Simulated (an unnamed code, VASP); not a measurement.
## HfCd2 in VASP and in the unnamed code

```xyz
6
Lattice="4.3371 0.0000 0.0000 0.0000 4.3371 0.0000 0.0000 0.0000 6.6176" Properties=species:S:1:pos:R:3 pbc="T T T"
Hf    0.0000    2.1686    4.6323
Hf    2.1686    0.0000    1.9853
Cd    0.0000    0.0000    0.0000
Cd    2.1686    2.1686    0.0000
Cd    0.0000    2.1686    1.7868
Cd    2.1686    0.0000    4.8308
```

Alike in both runs: task relaxation of cell and atoms; functional PBE; k mesh 4 × 4 × 4; occupations gaussian, width 0.1 eV; no spin polarisation.

|  | VASP | unnamed code |
| --- | --- | --- |
| version | VASP 6.6.1 | unnamed code |
| potentials or method | VASP PAW PBE potentials, release 64 (Hf_pv, Cd) | scalar-relativistic, plane waves, PAW |
| plane-wave cutoff (eV) | 500 | 420 |
| valence electrons in the cell | 68 | 132 |

The unnamed code gave:

| Quantity | Value |
| --- | --- |
| gap on the k mesh at the Fermi level, each at its own relaxed structure (eV) | none |
| relaxed volume (Å³/atom) | 22.20 |
| relaxed length of the cell vector where the two differ most in proportion (Å) | 8.175 |

Q: What did VASP give for the same quantities?

A: gap on the k mesh at the Fermi level, each at its own relaxed structure (eV): none; relaxed volume (Å³/atom): 22.27; relaxed length of the cell vector where the two differ most in proportion (Å): 8.210.

A gap of «none» marks a metal or a gap that the smearing closes. VASP's potentials hold 68 valence electrons a cell and the unnamed code's 132, so a difference there can come from the potentials and not from the codes.

The k mesh is coarse, so the values compare programs but aren't converged. Neither program's run includes spin-orbit coupling.

Run times:

- unnamed code: 178 s of wall time on 1 thread of an Arm Neoverse V1, started by `dft run input.yaml --threads 1 --pin off --max-ram 2560MiB --backend cpu --events-out ev --progress --plain --runs-dir out`.

Each run was timed once on a host shared with other jobs, which can slow it. The unnamed code's time covers its whole relaxation, of 11 steps. The unnamed code was a development build.
